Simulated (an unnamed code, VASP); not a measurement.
**MoS2: VASP beside the unnamed code**

INCAR

```
PREC = Accurate
ENCUT = 400
EDIFF = 1E-6
ISMEAR = 0
SIGMA = 0.04
LREAL = F
LASPH = T
NELM = 120
ALGO = Normal
ISIF = 2
LWAVE = F
LCHARG = T
LDIPOL = T
IDIPOL = 3
DIPOL = 0.5 0.5 0.380
GGA = PS
IVDW = 12
LELF = T
LVHAR = T
LVACPOTAV = T
NBANDS = 20
GGA_COMPAT = F
NELMDL = -8
```

KPOINTS

```
Automatic mesh
0
Gamma
  12 12 1
```

File POSCAR:

```
MoS2
1.0
    3.1812230228      0.0000000000      0.0000000000
   -1.5906115114      2.7550199529      0.0000000000
    0.0000000000      0.0000000000     24.5200000000
S Mo
2 1
Direct
    0.6666666667      0.3333333333      0.3172104595
    0.6666666667      0.3333333333      0.4427363921
    0.3333333333      0.6666666667      0.3801106022
```

Input for the unnamed code:

```yaml
crystal:
  lattice:
    - [3.1812230228, 0.0, 0.0]
    - [-1.5906115114, 2.7550199529, 0.0]
    - [0.0, 0.0, 24.52]
  atoms:
    - { symbol: S, position: [0.6666666667, 0.3333333333, 0.3172104595] }
    - { symbol: Mo, position: [0.3333333333, 0.6666666667, 0.3801106022] }
    - { symbol: S, position: [0.6666666667, 0.3333333333, 0.4427363921] }
basis:
  ecutwfc: 420
kpoints:
  mp_grid: { grid: [12, 12, 1] }
hamiltonian:
  xc: pbesol
  dispersion: d3bj
scf:
  occupations: { method: gaussian, width: 0.04 }
  n_extra_bands: 7
  max_iter: 160
output:
  forces: true
  eigenvalues: true
  write_density: true
  write_potential: true
  elf: true
  volumetric_format: npy
efield:
  axis: 3
  dipole_correction: true
```

Alike in both runs: task single point; functional PBEsol; dispersion D3(BJ); k mesh 12 × 12 × 1; occupations gaussian, width 0.04 eV; no spin polarisation.

|  | VASP | unnamed code |
| --- | --- | --- |
| version | VASP 6.6.1 | unnamed code |
| potentials or method | VASP PAW PBE potentials, release 64 (S, Mo_sv), cutoff 400 eV | scalar-relativistic, plane waves, PAW |
| valence electrons in the cell | 26 | 26 |

|  | VASP | unnamed code | unnamed code less VASP |
| --- | --- | --- | --- |
| gap on the k mesh at the Fermi level (eV) | 1.53 | 1.52 | -0.012 |
| least direct gap on the mesh (eV) | 1.65 | 1.65 | -0.005 |
| rms of the force components (eV/Å) | 0.052 | 0.051 | -0.0011 |

VASP's potentials were made for PBE, not for PBEsol.

Time and hardware:

|  | VASP | unnamed code |
| --- | --- | --- |
| wall time | not given | 5.2 s |
| run on | 1 core | 2 threads |
| processor | Intel Xeon Platinum 8488C (Sapphire Rapids) | AMD EPYC 7R43 (Zen 3) |
| launch command | `mpirun -np 1 vasp_std > vasp.out` | `dft run input.yaml --threads 2 --pin off --max-ram 5120MiB --backend cpu --events-out ev --progress --plain --runs-dir out` |

Each time is that of a single run on a host shared with other jobs, which can slow it. A run may also have computed things that aren't shown. The unnamed code was a development build.
